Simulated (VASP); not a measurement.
Crystal: In3GaP2.

```
CELL_PARAMETERS angstrom
5.91015 0.00000 0.00000
-2.95508 5.11834 0.00000
0.00000 0.00000 4.15111
ATOMIC_POSITIONS crystal
In 0.50000 0.50000 0.45952
In 0.50000 0.00000 0.45952
In 0.00000 0.50000 0.45952
Ga 0.00000 0.00000 0.88881
P 0.66667 0.33333 0.96314
P 0.33333 0.66667 0.96314
```

The cell was generated, and may not be a known phase.

- Program: VASP 6.6.1
- Task: relaxation of cell and atoms
- Functional: PBE
- Potentials or basis: VASP PAW PBE potentials, release 64 (In_d, Ga_d, P)
- Cutoff: 600 eV
- k mesh: 3 × 3 × 4
- Occupations: gaussian, width 0.1 eV
- Spin: no spin polarisation

At the start: pressure 12.2 GPa; volume 20.93 Å³/atom.

Task: Where does the relaxation end?

Result: Over 22 steps the energy falls by 175.2 meV/atom and the volume is 25.54 Å³/atom (+22.0 %); space group P6mm (No. 183, to 0.1 Å) before, P6/mmm (No. 191, to 0.1 Å).

Step by step:
| step | energy change (eV) | largest force (eV/Å) | pressure (GPa) | volume (Å³) |
| --- | --- | --- | --- | --- |
| 1 | 0.0000 | 0.1934 | 12.24 | 125.57 |
| 2 | -0.8429 | 0.0998 | -1.89 | 156.87 |
| 3 | -0.8674 | 0.1131 | -0.42 | 151.19 |
| 4 | -0.9513 | 0.1024 | -0.01 | 151.28 |
| 5 | -1.0308 | 0.0843 | 0.50 | 151.15 |
| 6 | -0.8468 | 0.0215 | 2.24 | 150.08 |
| 7 | -1.0343 | 0.0619 | 0.93 | 151.01 |
| 8 | -1.0364 | 0.0692 | 0.78 | 151.06 |
| 9 | -1.0427 | 0.0605 | -0.15 | 154.58 |
| 10 | -1.0431 | 0.0622 | 0.02 | 153.90 |
| 11 | -1.0434 | 0.0625 | -0.01 | 153.90 |
| 12 | -1.0439 | 0.0630 | -0.08 | 153.90 |
| 13 | -1.0441 | 0.0624 | -0.07 | 153.83 |
| 14 | -1.0446 | 0.0603 | -0.01 | 153.62 |
| 15 | -1.0453 | 0.0550 | 0.10 | 153.19 |
| 16 | -1.0457 | 0.0479 | 0.32 | 152.34 |
| 17 | -1.0459 | 0.0470 | 0.32 | 152.35 |
| 18 | -1.0465 | 0.0433 | 0.32 | 152.37 |
| 19 | -1.0476 | 0.0355 | 0.29 | 152.41 |
| 20 | -1.0491 | 0.0262 | 0.26 | 152.48 |
| 21 | -1.0500 | 0.0247 | 0.19 | 152.64 |
| 22 | -1.0512 | 0.0167 | 0.05 | 153.24 |

Final structure:
```
CELL_PARAMETERS angstrom
6.59810 0.00000 0.00000
-3.29905 5.71412 0.00000
0.00000 0.00000 4.06459
ATOMIC_POSITIONS crystal
In 0.50000 0.50000 0.44819
In 0.50000 0.00000 0.44819
In 0.00000 0.50000 0.44819
Ga 0.00000 0.00000 0.95073
P 0.66667 0.33333 0.94916
P 0.33333 0.66667 0.94916
```

Caveat: the k points lie up to 0.39 Å⁻¹ apart in the final cell, too coarse for converged energies and pressures of a metal; the volume moved by over 15 % at a fixed basis, so the end points are rough; spin-orbit coupling is left out, which moves the levels of the heavy elements.

Run time: the PBE cell relaxation behind this (6 atoms in its input) needed 8.1 min on one MPI rank of Intel Xeon 6975P-C (Granite Rapids). Command: `mpirun -np 1 vasp_std > vasp.out`. The host was shared with other jobs, which can slow a run.
